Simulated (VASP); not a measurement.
W:

```
W
1.0
     0.00000    2.01850    2.01850
     2.01850    0.00000    2.01850
     2.01850    2.01850    0.00000
W
1
Direct
  0.00000 0.00000 0.00000
```

This isn't the form of W at room conditions, which is bcc.

Base run:

```yaml
Program: VASP 6.6.1
Functional: r2SCAN
Potentials_or_basis: VASP PAW PBE potentials, release 64 (W_sv)
Cutoff: 520 eV
k_mesh: 18 × 18 × 18
Occupations: gaussian, width 0.1 eV
Spin: no spin polarisation
```

Its results: band gap on the k mesh zero (bands 7 and 8 overlap by 3.58 eV); pressure -3.4 GPa.

Task: The run is repeated on the same cell with these changes: functional from r2SCAN to PBEsol. What comes out?

Result: Band gap on the k mesh zero (bands 7 and 8 overlap by 3.61 eV); pressure -7.7 GPa.

Caveats: the cell stands under tension; the PAW data sets were made with another functional, which shifts forces and pressure a little; spin-orbit coupling is left out, which moves the levels of the heavy elements.

Wall times: PBEsol single point, 20 s; r2SCAN single point, 92 s. They ran on one MPI rank of Intel Xeon Platinum 8259CL (Skylake/Cascade Lake). The times give a sense of scale, and aren't a controlled comparison. The hosts were shared with other jobs, which can slow a run.
